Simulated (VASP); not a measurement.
# SbW (F-43m) in VASP: further runs, part 2 of 2

VASP 6.6.1. Earlier steps stand in the parts before.

### 3 Single point, PBE (25.69 Å³/atom)

This run uses another cell than the first one, of 25.69 Å³/atom.

The input, INCAR:

```
  PREC = Accurate
  ENCUT = 500
  EDIFF = 1E-6
  ISMEAR = 0
  SIGMA = 0.05
  LREAL = False
  LASPH = True
  NELM = 120
  ALGO = Normal
  ISIF = 2
  LWAVE = False
  LCHARG = False
  GGA = PE
  NBANDS = 16
  GGA_COMPAT = False
```

The input, KPOINTS:

```
Automatic mesh
0
Gamma
  6 6 6
```

The input, POSCAR:

```
SbW
1.0
    0.0000000000      2.9507752745      2.9507752745
    2.9507752745      0.0000000000      2.9507752745
    2.9507752745      2.9507752745      0.0000000000
W Sb
1 1
Direct
    0.0000000000      0.0000000000      0.0000000000
    0.2500000000      0.2500000000      0.2500000000
```

Potentials or basis: VASP PAW PBE potentials, release 64 (W_sv, Sb).

Launch:

```sh
> cat potpaw_PBE.64/W_sv/POTCAR potpaw_PBE.64/Sb/POTCAR > POTCAR
> mpirun -np 1 vasp_std > vasp.out
```

OUTCAR:

```text
PREC = Accurate
   ENCUT = 500
   EDIFF = 1E-6
   ISMEAR = 0
   LREAL = False
   LASPH = True
   NELM = 120
   ISIF = 2
   GGA = PE

 ion  position               nearest neighbor table
   1  0.000  0.000  0.000-   2 2.56   2 2.56   2 2.56   2 2.56
   2  0.250  0.250  0.250-   1 2.56   1 2.56   1 2.56   1 2.56

  LATTYP: Found a face centered cubic cell.
 ALAT       =     5.9015505490

  Lattice vectors:

 A1 = (   0.0000000000,   2.9507752745,   2.9507752745)
 A2 = (   2.9507752745,   0.0000000000,   2.9507752745)
 A3 = (   2.9507752745,   2.9507752745,   0.0000000000)

Analysis of symmetry for initial positions (statically):
=====================================================================
 Subroutine PRICEL returns:
 Original cell was already a primitive cell.

 Routine SETGRP: Setting up the symmetry group for a
 face centered cubic supercell.

 Subroutine GETGRP returns: Found 24 space group operations
 (whereof 24 operations were pure point group operations)
 out of a pool of 48 trial point group operations.

The static configuration has the point symmetry T_d .

[... 149 lines left out ...]
  energy without entropy =      -13.27302552  energy(sigma->0) =      -13.27816172

 E-fermi :   6.8532     XC(G=0): -10.3208

 val. band max:        6.8499878806   @ k =  -0.3333   0.3333   0.1667
 cond. band min:       6.8931013555   @ k =   0.3333   0.1667   0.0000
 fundamental gap:      0.0431134749
 Fermi energy:         6.8531600763

 k-point     1 :       0.0000    0.0000    0.0000
  band No.  band energies     occupation
      1     -66.8634      2.00000
      2     -31.1565      2.00000
      3     -31.1565      2.00000
      4     -31.1565      2.00000
      5      -4.2896      2.00000
      6       3.6801      2.00000
[... 281 lines left out ...]
      3     -31.1718      2.00000
      4     -31.1693      2.00000
      5      -2.3104      2.00000
      6       2.2502      2.00000
[... 8 lines left out ...]
     15      14.6387      0.00000
     16      16.5650      0.00000

------------------------ aborting loop because EDIFF is reached ----------------------------------------

  FORCE on cell =-STRESS in cart. coord.  units (eV):
  Direction    XX          YY          ZZ          XY          YZ          ZX
  --------------------------------------------------------------------------------------
  -------------------------------------------------------------------------------------
  Total        4.4927170      4.4927170      4.4927170     -0.0000000      0.0000000     -0.0000000
  in kB      140.0816493    140.0816493    140.0816493     -0.0000000      0.0000000     -0.0000000
  external PRESSURE =     140.0816493 kB  Pullay stress =       0.0000000 kB

 VOLUME and BASIS-vectors are now :
 -----------------------------------------------------------------------------
  energy-cutoff  :      500.00
  volume of cell :       51.39
      direct lattice vectors                 reciprocal lattice vectors
     0.000000000  2.950775275  2.950775275    -0.169446994  0.169446994  0.169446994
     2.950775275  0.000000000  2.950775275     0.169446994 -0.169446994  0.169446994
     2.950775275  2.950775275  0.000000000     0.169446994  0.169446994 -0.169446994

 POSITION                                       TOTAL-FORCE (eV/Angst)
 -----------------------------------------------------------------------------------
      0.00000      0.00000      0.00000        -0.000000     -0.000000     -0.000000
      1.47539      1.47539      1.47539         0.000000      0.000000      0.000000
 -----------------------------------------------------------------------------------
    total drift:                               -0.000000     -0.000000     -0.000000

  FREE ENERGIE OF THE ION-ELECTRON SYSTEM (eV)
  ---------------------------------------------------
  free  energy   TOTEN  =       -13.2832979112 eV

  energy  without entropy=      -13.2730255218  energy(sigma->0) =      -13.27816172
```

stdout:

```text
POSCAR found type information on POSCAR W Sb
 POSCAR found :  2 types and       2 ions
 scaLAPACK will be used
 LDA part: xc-table for (Slater+PW92), standard interpolation
 POSCAR, INCAR and KPOINTS ok, starting setup
 FFT: planning ... GRIDC
 FFT: planning ... GRID_SOFT
 FFT: planning ... GRID
 WAVECAR not read
 entering main loop
```

Wall time 12 s (1 thread of Intel Xeon (Emerald Rapids), shared host); peak memory 0.17 GiB.

Results:

```
Free energy            : -13.2833 eV
Pressure               : 14.0 GPa
Band gap on the k mesh : zero (an odd number of electrons rules out a gap without spin polarisation)
```

Caveat: the cell stands under pressure; spin-orbit coupling is left out, which moves the levels of the heavy elements; an odd number of electrons without spin polarisation forces a metal; a magnetic or distorted state may lie lower.

### 4 Single point, PBE

This run uses another cell than the first one, of 20.48 Å³/atom.

The input, INCAR:

```
ALGO = Normal
EDIFF = 1E-6
ENCUT = 500
GGA = PE
GGA_COMPAT = False
ISIF = 2
ISMEAR = 0
LASPH = True
LCHARG = True
LELF = True
LREAL = False
LVHAR = True
LWAVE = False
NBANDS = 16
NELM = 120
PREC = Accurate
SIGMA = 0.05
```

The input, KPOINTS:

```
k-points
0
Gamma
  6 6 6
```

The input, POSCAR:

```
SbW
1.0
    0.0000000000      2.7360505730      2.7360505730
    2.7360505730      0.0000000000      2.7360505730
    2.7360505730      2.7360505730      0.0000000000
W Sb
1 1
Direct
    0.0000000000      0.0000000000      0.0000000000
    0.2500000000      0.2500000000      0.2500000000
```

Launch:

```sh
> cat potpaw_PBE.64/W_sv/POTCAR potpaw_PBE.64/Sb/POTCAR > POTCAR
> mpirun -np 1 vasp_std > vasp.out
```

Wall time 12 s (1 thread of Intel Xeon 8481C, shared host); peak memory 0.16 GiB.

The run converged. Its results:

* Free energy: -11.0381 eV
* Pressure: 63.0 GPa
* Band gap on the k mesh: zero (an odd number of electrons rules out a gap without spin polarisation)

Levels at points of the mesh, in eV from the Fermi level:
```
           k point  band 6  band 7  band 8  band 9  band 10  band 11  band 12  band 13  band 14  band 15
(0.00, 0.00, 0.00)   -3.91   -3.91   -3.91   -0.37    -0.37     4.81     7.16     7.16     7.16     9.67
(0.50, 0.00, 0.00)   -5.41   -3.45   -3.45    0.04     0.04     0.17     4.31     4.31     5.22    11.09
(0.50, 0.50, 0.00)   -6.24   -1.89   -1.82   -1.82     0.16     0.24     1.18     1.18     8.07     9.42
```

Caveat: the cell stands under pressure; spin-orbit coupling is left out, which moves the levels of the heavy elements; an odd number of electrons without spin polarisation forces a metal; a magnetic or distorted state may lie lower.

### 5 Summary

| level | U | cell | k mesh | cutoff (eV) | gap on the mesh (eV) | pressure (GPa) |
| --- | --- | --- | --- | --- | --- | --- |
| r2SCAN+U | W d U = 6.0 eV | a = 4.319 Å, angles 60.0°, 2 atoms | 10 × 10 × 10 | 550 | none | 3.5 |
| PBE | - | a = 4.173 Å, angles 60.0°, 2 atoms | 6 × 6 × 6 | 500 | none | 14.0 |
| PBE | - | a = 3.869 Å, angles 60.0°, 2 atoms | 6 × 6 × 6 | 500 | none | 63.0 |

Alike in all rows: task single point; potentials or basis VASP PAW PBE potentials, release 64 (W_sv, Sb); no spin polarisation; smearing gaussian 0.05 eV.

Caveats: the cell stands under pressure; spin-orbit coupling is left out, which moves the levels of the heavy elements; an odd number of electrons without spin polarisation forces a metal; a magnetic or distorted state may lie lower; the PAW data sets were made with another functional, which shifts forces and pressure a little (at least some runs); U without spin polarisation on a metal has little footing (at least some runs); the U is typed as a test and isn't derived for this compound (at least some runs).

Total energies depend on the potentials used, so only differences within one code and one set of settings carry meaning.

The gap in the log of VASP goes by the Fermi energy; the results here count the filled bands.